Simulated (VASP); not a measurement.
Set up this calculation in VASP 6.6.1, as the native input.

```
Task                   : single point
Functional             : r2SCAN
Potentials or basis    : VASP PAW PBE potentials, release 64 (O, H, S)
Cutoff                 : 520 eV
k mesh                 : 1 × 1 × 1
Occupations            : fermi-dirac, width 0.02 eV
Spin                   : no spin polarisation
Dipole correction      : no
Further INCAR settings : LREAL = Auto; ALGO = Normal; EDIFF = 1e-06; NBANDS = 49
```

H12SO8:

```
CELL_PARAMETERS angstrom
6.33303 0.00000 0.00000
0.00000 6.33303 0.00000
0.00000 0.00000 6.33303
ATOMIC_POSITIONS crystal
O 0.92643 0.33224 0.46404
O 0.13456 0.97726 0.60653
O 0.58111 0.17786 0.51620
O 0.49777 0.79166 0.73251
O 0.38621 0.39207 0.85706
O 0.82641 0.74364 0.43617
O 0.78346 0.13093 0.84824
O 0.05938 0.07241 0.10851
H 0.72304 0.23109 0.52858
H 0.91323 0.27923 0.32713
H 0.01833 0.90690 0.54637
H 0.15095 0.11414 0.50568
H 0.41169 0.79477 0.36478
H 0.56837 0.03636 0.44478
H 0.39542 0.65602 0.79144
H 0.40804 0.89434 0.63654
H 0.37387 0.33496 0.72900
H 0.52120 0.31369 0.88375
H 0.71977 0.74811 0.52640
H 0.88972 0.55995 0.44874
S 0.91915 0.98026 0.95605
```

One way to write it, as run:

POSCAR

```
H12SO8
1.0
    6.3330260000      0.0000000000      0.0000000000
    0.0000000000      6.3330260000      0.0000000000
    0.0000000000      0.0000000000      6.3330260000
O H S
8 12 1
Direct
    0.9264291667      0.3322424383      0.4640435710
    0.1345644247      0.9772579490      0.6065346961
    0.5811124098      0.1778612625      0.5161987334
    0.4977715234      0.7916594689      0.7325092302
    0.3862134784      0.3920716574      0.8570626427
    0.8264137870      0.7436413493      0.4361737975
    0.7834643344      0.1309326695      0.8482358986
    1.0593829869      0.0724140403      1.1085064233
    0.7230350862      0.2310901613      0.5285782815
    0.9132285261      0.2792346029      0.3271264006
    0.0183324686      0.9068966399      0.5463738819
    0.1509546937      1.1141435390      0.5056824336
   -0.5883127592      0.7947701462     -1.6352214565
    0.5683696862      0.0363649226      0.4447794782
    0.3954191882      0.6560213080      0.7914384056
    0.4080355899      0.8943433992      0.6365361519
    0.3738655107      0.3349583596      0.7290037969
    0.5212042395      0.3136889064      0.8837481482
    0.7197665066      0.7481099872      0.5263992284
    0.8897168589      0.5599534883      0.4487428285
    0.9191498661     -0.0197377999      0.9560516568
```

INCAR.step1

```
ALGO = Normal
EDIFF = 1E-4
ENCUT = 520
GGA = PE
ISMEAR = -1
LASPH = True
LCHARG = False
LREAL = Auto
LWAVE = True
NBANDS = 49
NELM = 80
PREC = Accurate
SIGMA = 0.02
```

INCAR.step2

```
ALGO = Normal
EDIFF = 1E-6
ENCUT = 520
ISIF = 2
ISMEAR = -1
ISTART = 1
LASPH = True
LCHARG = False
LMIXTAU = True
LREAL = Auto
LWAVE = False
METAGGA = R2SCAN
NBANDS = 49
NELM = 80
PREC = Accurate
SIGMA = 0.02
```

KPOINTS

```
k-points
0
Gamma
  1 1 1
```

Potentials or basis: VASP PAW PBE potentials, release 64 (O, H, S).

Command:

```console
$ cat potpaw_PBE.64/O/POTCAR potpaw_PBE.64/H/POTCAR potpaw_PBE.64/S/POTCAR > POTCAR
$ cp INCAR.step1 INCAR
$ mpirun -np 1 vasp_gam > vasp.out
$ cp INCAR.step2 INCAR
$ mpirun -np 1 vasp_gam > vasp.out
```

Results of the run:

```
Pressure      : -0.5 GPa
Largest force : 6.776 eV/Å
```

Caveat: the k points lie up to 0.99 Å⁻¹ apart, too coarse for converged energies, forces and pressures; the atoms stand as in a frame of molecular dynamics; the PAW data sets were made with another functional, which shifts forces and pressure a little.

Run time: 2.1 min on 1 thread of Intel(R) Xeon(R) Platinum 8488C (Sapphire Rapids), with other jobs on the host, peak memory 0.34 GiB.
